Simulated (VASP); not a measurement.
Input of a VASP 6.6.1 run:

File INCAR:

```
PREC = Accurate ; ENCUT = 520
EDIFF = 1E-6 ; ISMEAR = -1
SIGMA = 0.05 ; LREAL = False
LASPH = True ; NELM = 80
ALGO = Normal ; ISIF = 2
LWAVE = False ; LCHARG = False
LDIPOL = True ; IDIPOL = 3
DIPOL = 0.5 0.5 0.500 ; GGA = PE
NBANDS = 36
```

The input KPOINTS:

```
regular mesh
0
Gamma
  16 11 1
```

File POSCAR:

```
Cu
1.0
    2.5664536728      0.0000000000      0.0000000000
    0.0000000000      3.6295135912      0.0000000000
    0.0000000000      0.0000000000     26.9627000000
Cu
5
Direct
    0.0000000000      0.0000000000      0.4079704965
    0.5000000000      0.5000000000      0.4511598242
    0.0000000000      0.0000000000      0.4999999999
    0.5000000000      0.5000000000      0.5488401761
    0.0000000000      0.0000000000      0.5920295035
```

Potentials or basis: VASP PAW PBE potentials, release 64 (Cu).

Run with:

```bash
$ cat potpaw_PBE.64/Cu/POTCAR > POTCAR
$ mpirun -np 1 vasp_std > vasp.out
```

(1) What does it give for the largest force?

(2) What does it give for the band gap on the k mesh?

Results:

(1) 0.036 eV/Å.

(2) zero (an odd number of electrons rules out a gap without spin polarisation).

Time and hardware: the PBE single point behind this (5 atoms in its input) took 7 min (wall time) on one MPI rank of Intel Xeon 6975P-C (Granite Rapids). The host was shared, so the time is rough.
